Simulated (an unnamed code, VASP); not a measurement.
Two plane-wave programs on Ta5N

```
CELL_PARAMETERS angstrom
3.05158 0.00000 0.00000
-1.52579 2.64275 0.00000
0.00000 0.00000 12.12856
ATOMIC_POSITIONS crystal
Ta 0.66667 0.33333 0.89437
Ta 0.33333 0.66667 0.10563
Ta 0.66667 0.33333 0.30379
Ta 0.33333 0.66667 0.69621
Ta 0.00000 0.00000 0.50000
N 0.00000 0.00000 0.00000
```

Alike in both runs: functional PBE; k mesh 12 × 12 × 4; occupations gaussian, width 0.1 eV; no spin polarisation.

The unnamed code relaxed the structure, and its values are those at the end. VASP's run is a single point on that final structure, the one shown.

```csv
,VASP,unnamed code
version,VASP 6.6.1,unnamed code
potentials or method,"VASP PAW PBE potentials, release 64 (Ta_pv, N)","scalar-relativistic, plane waves, PAW"
plane-wave cutoff (eV),520,420
valence electrons in the cell,60,70
```

```csv
,VASP,unnamed code,unnamed code less VASP
gap on the k mesh at the Fermi level (eV),none,none,-
pressure (GPa),0.1,0.0,-0.18
rms of the force components (eV/Å),0.017,0.001,-0.0151
```

A gap of «none» marks a metal or a gap that the smearing closes. With one functional, cell and mesh, what is left measures potentials, basis and numerics. VASP's potentials hold 60 valence electrons a cell and the unnamed code's 70, so a difference there can come from the potentials and not from the codes.

Spin-orbit coupling is off throughout.

Cost of the runs:

|  | unnamed code | VASP |
| --- | --- | --- |
| wall time | 80 s | not given |
| run on | 1 thread | 1 core |
| processor | Intel Xeon Platinum 8488C (Sapphire Rapids) | Intel Xeon 6975P-C (Granite Rapids) |
| launch command | `dft run input.yaml --threads 1 --pin off --max-ram 2560MiB --backend cpu --events-out ev --progress --plain --runs-dir out` | `mpirun -np 1 vasp_std > vasp.out` |

Each run was timed once on a shared host, so it is rough. The unnamed code's time covers its whole relaxation, of 6 steps. The unnamed code was a development build. These times show the scale of the cost.
